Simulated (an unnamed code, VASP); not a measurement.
# SiO2: VASP beside the unnamed code

File INCAR:

```
  ALGO = Normal
  EDIFF = 1E-6
  ENCUT = 520
  GGA = PE
  ISIF = 2
  ISMEAR = 0
  LASPH = T
  LCHARG = F
  LREAL = F
  LWAVE = F
  NBANDS = 34
  NELM = 80
  PREC = Accurate
  SIGMA = 0.05
```

Contents of KPOINTS:

```
k-points
0
Gamma
  6 6 4
```

File POSCAR:

```
SiO2
1.0
    4.9007002161      0.0000000000      0.0000000000
   -2.4503501080      4.2441308835      0.0000000000
    0.0000000000      0.0000000000      5.1379110507
Si O
3 6
Direct
    0.5000000000      0.0000000000      0.0000000000
    0.5000000000      0.5000000000      0.3333333333
    0.0000000000      0.5000000000      0.6666666667
    0.4159266453      0.2079633227      0.1666666667
    0.2079633227      0.4159266453      0.5000000000
    0.7920366773      0.2079633227      0.8333333333
    0.5840733547      0.7920366773      0.1666666667
    0.7920366773      0.5840733547      0.5000000000
    0.2079633227      0.7920366773      0.8333333333
```

Input for the unnamed code:

```yaml
crystal:
  lattice:
    - [4.9007002161, 0.0, 0.0]
    - [-2.450350108, 4.2441308835, 0.0]
    - [0.0, 0.0, 5.1379110507]
  atoms:
    - { symbol: Si, position: [0.5, 0.0, 0.0] }
    - { symbol: Si, position: [0.5, 0.5, 0.3333333333] }
    - { symbol: Si, position: [0.0, 0.5, 0.6666666667] }
    - { symbol: O, position: [0.4159266453, 0.2079633227, 0.1666666667] }
    - { symbol: O, position: [0.2079633227, 0.4159266453, 0.5] }
    - { symbol: O, position: [0.7920366773, 0.2079633227, 0.8333333333] }
    - { symbol: O, position: [0.5840733547, 0.7920366773, 0.1666666667] }
    - { symbol: O, position: [0.7920366773, 0.5840733547, 0.5] }
    - { symbol: O, position: [0.2079633227, 0.7920366773, 0.8333333333] }
basis:
  ecutwfc: 420
kpoints:
  mp_grid: { grid: [6, 6, 4] }
hamiltonian:
  xc: pbe
scf:
  occupations: { method: gaussian, width: 0.05 }
output:
  forces: true
  stress: true
  eigenvalues: true
  write_density: true
  write_potential: true
  elf: true
  volumetric_format: npy
```

Change from the starting cell: strain -0.040 along x and y, -0.080 along z, atoms carried along.

Alike in both runs: task single point; functional PBE; k mesh 6 × 6 × 4; occupations gaussian, width 0.05 eV; no spin polarisation.

|  | VASP | unnamed code |
| --- | --- | --- |
| version | VASP 6.6.1 | unnamed code |
| potentials or method | VASP PAW PBE potentials, release 64 (Si, O) | scalar-relativistic, plane waves, PAW |
| plane-wave cutoff (eV) | 520 | 420 |
| valence electrons in the cell | 48 | 48 |

The unnamed code gave:

- gap on the k mesh at the Fermi level (eV): 6.30
- least direct gap on the mesh (eV): 6.66
- pressure (GPa): 39.6
- traceless stress, the component that is largest in VASP (GPa): 0.66
- rms of the force components (eV/Å): 0.710

Estimate VASP's values.

gap on the k mesh at the Fermi level (eV): 6.30; least direct gap on the mesh (eV): 6.66; pressure (GPa): 39.9; traceless stress, the component that is largest in VASP (GPa): 0.70; rms of the force components (eV/Å): 0.701.

Atom by atom the forces differ by 0.008 eV/Å (rms over components). Both programs put the cell under a high pressure, so it lies far from rest at this level. With one functional, cell and mesh, what is left measures potentials, basis and numerics.

Run times:

|  | VASP | unnamed code |
| --- | --- | --- |
| wall time | not given | 3 s |
| run on | 1 core | 2 threads |
| processor | Intel Xeon 6975P-C (Granite Rapids) | Intel Xeon at 2.6 GHz (Ice Lake) |
| launch command | `mpirun -np 1 vasp_std > vasp.out` | `dft run input.yaml --threads 2 --pin off --max-ram 5120MiB --backend cpu --events-out ev --progress --plain --runs-dir out` |

Each run was timed once on a host shared with other jobs, which can slow it. A time includes anything else that the run computed. The unnamed code was a development build.
